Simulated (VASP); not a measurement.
# MgSe (sol) (F-43m) in VASP: notebook

The runs below take MgSe (sol) through single point, with PBEsol.

Everything below comes from runs of VASP 6.6.1. Logs are shortened: lines on timing, memory, paths and dates and some standing lists are left out, and cuts for length are marked.

### Step 1. The cell of the first run

The structure is cubic, space group F-43m (No. 216). Conventional cell: a = 5.878 Å, b = 5.878 Å, c = 5.878 Å, α = 90.00°, β = 90.00°, γ = 90.00°. Within 3.4 Å of Mg (site symmetry -43m) lie 4 Se at 2.55 Å. Se (site symmetry -43m) has 4 Mg at 2.55 Å within 3.4 Å.

### Step 2. Single point, PBEsol

Contents of INCAR:

```
SYSTEM = MgSe
ALGO     = Normal         ! electronic algorithm
EDIFF    = 1E-6           ! SCF threshold, eV
ENCUT    = 600            ! plane-wave cutoff, eV
GGA      = PS             ! functional
GGA_COMPAT= .False.      
ISIF     = 2              ! what is computed and relaxed
ISMEAR   = 0              ! smearing method
LASPH    = .True.         ! aspherical terms in the spheres
LCHARG   = .True.         ! write CHGCAR
LELF     = .True.         ! ELF
LREAL    = .False.        ! projectors in reciprocal space
LVHAR    = .True.       
LWAVE    = .False.        ! write WAVECAR
NBANDS   = 11             ! bands
NELM     = 120            ! most SCF steps
PREC     = Accurate       ! precision mode
SIGMA    = 0.01           ! smearing width, eV
```

Contents of KPOINTS:

```
k-points
0
Gamma
  6 6 6
  0 0 0
```

Contents of POSCAR:

```
MgSe
1.0
    0.0000000000      2.9388459886      2.9388459886
    2.9388459886      0.0000000000      2.9388459886
    2.9388459886      2.9388459886      0.0000000000
Mg Se
1 1
Direct
    0.0000000000      0.0000000000      0.0000000000
    0.2500000000      0.2500000000      0.2500000000
```

Potentials or basis: VASP PAW PBE potentials, release 64 (Mg, Se).

Command:

```console
> cat potpaw_PBE.64/Mg/POTCAR potpaw_PBE.64/Se/POTCAR > POTCAR
> mpirun -np 1 vasp_std > vasp.out
```

OUTCAR:

```text
SYSTEM = MgSe
   EDIFF = 1E-6
   ENCUT = 600
   GGA = PS
   ISIF = 2
   ISMEAR = 0
   LASPH = .True.
   LREAL = .False.
   NELM = 120
   PREC = Accurate

 ion  position               nearest neighbor table
   1  0.000  0.000  0.000-   2 2.55   2 2.55   2 2.55   2 2.55
   2  0.250  0.250  0.250-   1 2.55   1 2.55   1 2.55   1 2.55

  LATTYP: Found a face centered cubic cell.
 ALAT       =     5.8776919772

  Lattice vectors:

 A1 = (   0.0000000000,   2.9388459886,   2.9388459886)
 A2 = (   2.9388459886,   0.0000000000,   2.9388459886)
 A3 = (   2.9388459886,   2.9388459886,   0.0000000000)

Analysis of symmetry for initial positions (statically):
=====================================================================
 Subroutine PRICEL returns:
 Original cell was already a primitive cell.

 Routine SETGRP: Setting up the symmetry group for a
 face centered cubic supercell.

 Subroutine GETGRP returns: Found 24 space group operations
 (whereof 24 operations were pure point group operations)
 out of a pool of 48 trial point group operations.

The static configuration has the point symmetry T_d .

Analysis of symmetry for dynamics (positions and initial velocities):
=====================================================================
 Subroutine PRICEL returns:
 Original cell was already a primitive cell.

 Routine SETGRP: Setting up the symmetry group for a
 face centered cubic supercell.

 Subroutine GETGRP returns: Found 24 space group operations
 (whereof 24 operations were pure point group operations)
 out of a pool of 48 trial point group operations.

The dynamic configuration has the point symmetry T_d .

 Subroutine INISYM returns: Found 24 space group operations
 (whereof 24 operations are pure point group operations),
 and found     1 'primitive' translations

----------------------------------------------------------------------------------------

                                     Primitive cell

  volume of cell :      50.7645

  direct lattice vectors                    reciprocal lattice vectors
     0.000000000  2.938845989  2.938845989    -0.170134809  0.170134809  0.170134809
     2.938845989  0.000000000  2.938845989     0.170134809 -0.170134809  0.170134809
     2.938845989  2.938845989  0.000000000     0.170134809  0.170134809 -0.170134809

  length of vectors
     4.156155855  4.156155855  4.156155855     0.294682133  0.294682133  0.294682133

  position of ions in fractional coordinates (direct lattice)
     0.000000000  0.000000000  0.000000000
     0.250000000  0.250000000  0.250000000

  ion indices of the primitive-cell ions
   primitive index   ion index
                 1           1
                 2           2

----------------------------------------------------------------------------------------

 KPOINTS: k-points

Automatic generation of k-mesh.
 Grid dimensions read from file:
 generate k-points for:    6    6    6

 Generating k-lattice:

  Cartesian coordinates                     Fractional coordinates (reciprocal lattice)
    -0.028355801  0.028355801  0.028355801     0.166666667  0.000000000  0.000000000
     0.028355801 -0.028355801  0.028355801     0.000000000  0.166666667  0.000000000
     0.028355801  0.028355801 -0.028355801     0.000000000  0.000000000  0.166666667

  Length of vectors
     0.049113689  0.049113689  0.049113689

  Shift w.r.t. Gamma in fractional coordinates (k-lattice)
     0.000000000  0.000000000  0.000000000

 Subroutine IBZKPT returns following result:
 ===========================================

 Found     16 irreducible k-points:

 Following reciprocal coordinates:
            Coordinates               Weight
  0.000000  0.000000  0.000000      1.000000
  0.166667  0.000000  0.000000      8.000000
  0.333333  0.000000  0.000000      8.000000
  0.500000  0.000000  0.000000      4.000000
  0.166667  0.166667  0.000000      6.000000
  0.333333  0.166667  0.000000     24.000000
[... 8 lines left out ...]
 -0.333333  0.333333  0.166667     24.000000
 -0.333333  0.500000  0.166667     12.000000
   k-points           NKPTS =     16   k-points in BZ     NKDIM =     16   number of bands    NBANDS=     11
   number of dos      NEDOS =    301   number of ions     NIONS =      2
   total plane-waves  NPLWV =  46656
   dimension x,y,z NGX =    36 NGY =   36 NGZ =   36
   dimension x,y,z NGXF=    72 NGYF=   72 NGZF=   72
   ions per type =               1   1
   NGX,Y,Z   is equivalent  to a cutoff of  14.40, 14.40, 14.40 a.u.
   NGXF,Y,Z  is equivalent  to a cutoff of  28.80, 28.80, 28.80 a.u.
 SYSTEM =  MgSe
   PREC   = accura    normal or accurate (medium, high low for compatibility)
   ISTART =      0    job   : 0-new  1-cont  2-samecut
   ICHARG =      2    charge: 1-file 2-atom 10-const
   ISPIN  =      1    spin polarized calculation?
   LNONCOLLINEAR =      F non collinear calculations
   LSORBIT =      F    spin-orbit coupling
   LASPH  =      T    aspherical Exc in radial PAW
   ENCUT  =  600.0 eV  44.10 Ry    6.64 a.u.   8.30  8.30  8.30*2*pi/ulx,y,z
   NELM   =    120;   NELMIN=  2; NELMDL= -5     # of ELM steps
   EDIFF  = 0.1E-05   stopping-criterion for ELM
   LREAL  =      F    real-space projection
   EDIFFG = 0.1E-04   stopping-criterion for IOM
   NSW    =      0    number of steps for IOM
   IBRION =     -1    ionic relax: 0-MD 1-quasi-New 2-CG
   NFREE  =      0    steps in history (QN), initial steepest desc. (CG)
   ISIF   =      2    stress and relaxation
   ISYM   =      2    0-nonsym 1-usesym 2-fastsym
   POTIM  = 0.5000    time-step for ionic-motion
   TEBEG  =    0.0;   TEEND  =   0.0 temperature during run
   PSTRESS=    0.0 pullay stress
   NELECT =       8.0000    total number of electrons
   NUPDOWN=      -1.0000    fix difference up-down
   EMIN   =  10.00;   EMAX   =-10.00  energy-range for DOS
   EFERMI =   0.00;   METHOD = LEGACY
   ISMEAR =     0;   SIGMA  =   0.01  broadening in eV -4-tet -1-fermi 0-gaus
   EFERMI_NEDOS =   21; number of points for ismear=-14 and -15
   IALGO  =     38    algorithm
   IMIX   =      4    mixing-type and parameters
     AMIX     =   0.40;   BMIX     =  1.00
     AMIX_MAG =   1.60;   BMIX_MAG =  1.00
  volume/ion in A,a.u.               =      25.38       171.29
  Fermi-wavevector in a.u.,A,eV,Ry     =   0.884270  1.671027 10.638839  0.781933
  Thomas-Fermi vector in A             =   2.005147
   LORBIT       =      0    0 simple, 1 ext, 2 COOP (PROOUT), +10 PAW based schemes
   GGA     = PS    functional components
   LHFCALC =     F    Hartree Fock is set to
   AEXX    =    0.0000 exact exchange contribution
   IVDW    =     0    specifies the selected vdW correction
   LEPSILON=     F    determine dielectric tensor
   LRPA    =     F    only Hartree local field effects (RPA)
 non-spin polarized calculation
 Gauss-broadening in eV      SIGMA  =   0.01
  energy-cutoff  :      600.00
  volume of cell :       50.76
 maximum number of plane-waves:      1711
 NGX is ok and might be reduce to    36
   NGX = 17   NGY = 17   NGZ = 17

 number of electron       8.0000000 magnetization

 Free energy of the ion-electron system (eV)
  ---------------------------------------------------
  ext. energy  EPLUGINS =         0.00000000
  ---------------------------------------------------
  free energy    TOTEN  =        -7.99759905 eV

  energy without entropy =       -7.99759905  energy(sigma->0) =       -7.99759905

 E-fermi :   0.8962     XC(G=0):  -8.4873

 val. band max:        0.7904047531   @ k =   0.0000   0.0000   0.0000
 cond. band min:       3.4410442409   @ k =   0.0000   0.0000   0.0000
 fundamental gap:      2.6506394878
 Fermi energy:         0.8962123547

 k-point     1 :       0.0000    0.0000    0.0000
  band No.  band energies     occupation
      1     -10.9485      2.00000
      2       0.7904      2.00000
      3       0.7904      2.00000
      4       0.7904      2.00000
      5       3.4410      0.00000
      6       7.9343      0.00000
      7       7.9343      0.00000
      8       7.9343      0.00000
      9      11.1234      0.00000
     10      11.1234      0.00000
     11      12.5632      0.00000

 k-point     2 :       0.1667    0.0000    0.0000
  band No.  band energies     occupation
      1     -10.8119      2.00000
      2      -0.4516      2.00000
      3       0.6841      2.00000
      4       0.6841      2.00000
      5       4.5546      0.00000
      6       7.7546      0.00000
      7       8.1960      0.00000
      8       8.1960      0.00000
      9      10.3891      0.00000
     10      10.3891      0.00000
     11      12.1342      0.00000

 k-point     3 :       0.3333    0.0000    0.0000
  band No.  band energies     occupation
      1     -10.5090      2.00000
      2      -1.9688      2.00000
      3       0.4941      2.00000
      4       0.4941      2.00000
      5       5.0984      0.00000
      6       7.9661      0.00000
      7       7.9661      0.00000
      8       8.5228      0.00000
      9      11.2990      0.00000
     10      11.2990      0.00000
     11      11.5343      0.00000

 k-point     4 :       0.5000    0.0000    0.0000
  band No.  band energies     occupation
      1     -10.3386      2.00000
      2      -2.5814      2.00000
      3       0.4082      2.00000
      4       0.4082      2.00000
      5       5.0310      0.00000
      6       7.6935      0.00000
      7       7.6935      0.00000
      8       8.9336      0.00000
      9      12.4713      0.00000
     10      13.7004      0.00000
     11      13.7004      0.00000

 k-point     5 :       0.1667    0.1667    0.0000
  band No.  band energies     occupation
      1     -10.7665      2.00000
      2      -0.4351      2.00000
      3       0.4399      2.00000
      4       0.4399      2.00000
      5       4.9747      0.00000
      6       7.0147      0.00000
      7       8.7303      0.00000
      8       8.7303      0.00000
      9       8.8960      0.00000
     10      11.5811      0.00000
     11      14.1324      0.00000
[... 99 lines left out ...]
 k-point    13 :       0.5000    0.5000    0.0000
  band No.  band energies     occupation
      1     -10.1396      2.00000
      2      -2.2786      2.00000
      3      -0.3782      2.00000
      4      -0.3782      2.00000
      5       4.0424      0.00000
      6       5.6441      0.00000
      7      11.7104      0.00000
      8      12.2124      0.00000
      9      12.2124      0.00000
     10      14.5583      0.00000
     11      14.5594      0.00000

 k-point    14 :       0.5000    0.3333    0.1667
  band No.  band energies     occupation
      1     -10.3021      2.00000
      2      -1.8979      2.00000
      3      -0.6864      2.00000
      4      -0.0092      2.00000
      5       5.9061      0.00000
      6       7.1380      0.00000
      7       7.5875      0.00000
      8      10.0256      0.00000
      9      10.8214      0.00000
     10      13.2112      0.00000
     11      14.6708      0.00000

 k-point    15 :      -0.3333    0.3333    0.1667
  band No.  band energies     occupation
      1     -10.1865      2.00000
      2      -2.0049      2.00000
      3      -1.0607      2.00000
      4      -0.2326      2.00000
      5       6.0289      0.00000
      6       7.0792      0.00000
      7       8.7065      0.00000
      8       9.4681      0.00000
      9      10.9836      0.00000
     10      13.0055      0.00000
     11      14.6241      0.00000

 k-point    16 :      -0.3333    0.5000    0.1667
  band No.  band energies     occupation
      1     -10.1343      2.00000
      2      -1.9751      2.00000
      3      -0.9403      2.00000
      4      -0.6296      2.00000
      5       5.2335      0.00000
      6       6.9476      0.00000
      7       9.3033      0.00000
      8       9.7561      0.00000
      9      12.4018      0.00000
     10      13.8449      0.00000
     11      14.5095      0.00000

------------------------ aborting loop because EDIFF is reached ----------------------------------------

  FORCE on cell =-STRESS in cart. coord.  units (eV):
  Direction    XX          YY          ZZ          XY          YZ          ZX
  --------------------------------------------------------------------------------------
  -------------------------------------------------------------------------------------
  Total        0.4892505      0.4892505      0.4892505      0.0000000     -0.0000000     -0.0000000
  in kB       15.4412112     15.4412112     15.4412112      0.0000000     -0.0000000     -0.0000000
  external PRESSURE =      15.4412112 kB  Pullay stress =       0.0000000 kB

 VOLUME and BASIS-vectors are now :
 -----------------------------------------------------------------------------
  energy-cutoff  :      600.00
  volume of cell :       50.76
      direct lattice vectors                 reciprocal lattice vectors
     0.000000000  2.938845989  2.938845989    -0.170134809  0.170134809  0.170134809
     2.938845989  0.000000000  2.938845989     0.170134809 -0.170134809  0.170134809
     2.938845989  2.938845989  0.000000000     0.170134809  0.170134809 -0.170134809

 POSITION                                       TOTAL-FORCE (eV/Angst)
 -----------------------------------------------------------------------------------
      0.00000      0.00000      0.00000        -0.000000     -0.000000     -0.000000
      1.46942      1.46942      1.46942         0.000000      0.000000      0.000000
 -----------------------------------------------------------------------------------
    total drift:                                0.000000      0.000000      0.000000

  FREE ENERGIE OF THE ION-ELECTRON SYSTEM (eV)
  ---------------------------------------------------
  free  energy   TOTEN  =        -7.9975990540 eV

  energy  without entropy=       -7.9975990540  energy(sigma->0) =       -7.99759905
```

Run time: 9.5 s. Hardware: 1 thread of Intel Xeon Platinum 8559C (Emerald Rapids), shared host; peak memory 0.2 GiB.

What came out:

```yaml
Free_energy: -7.9976 eV
Pressure: 1.5 GPa
Band_gap_on_the_k_mesh: 2.65 eV, direct
```

Levels at points of the mesh, in eV from the valence-band top:
```tsv
k point	band 1	band 2	band 3	band 4	band 5	band 6	band 7	band 8	band 9
(0.00, 0.00, 0.00)	-11.74	0.00	0.00	0.00	2.65	7.14	7.14	7.14	10.33
(0.50, 0.00, 0.00)	-11.13	-3.37	-0.38	-0.38	4.24	6.90	6.90	8.14	11.68
(0.50, 0.50, 0.00)	-10.93	-3.07	-1.17	-1.17	3.25	4.85	10.92	11.42	11.42
```

Caveat: the PAW data sets were made with another functional, which shifts forces and pressure a little.

[end of part 1 of 2]
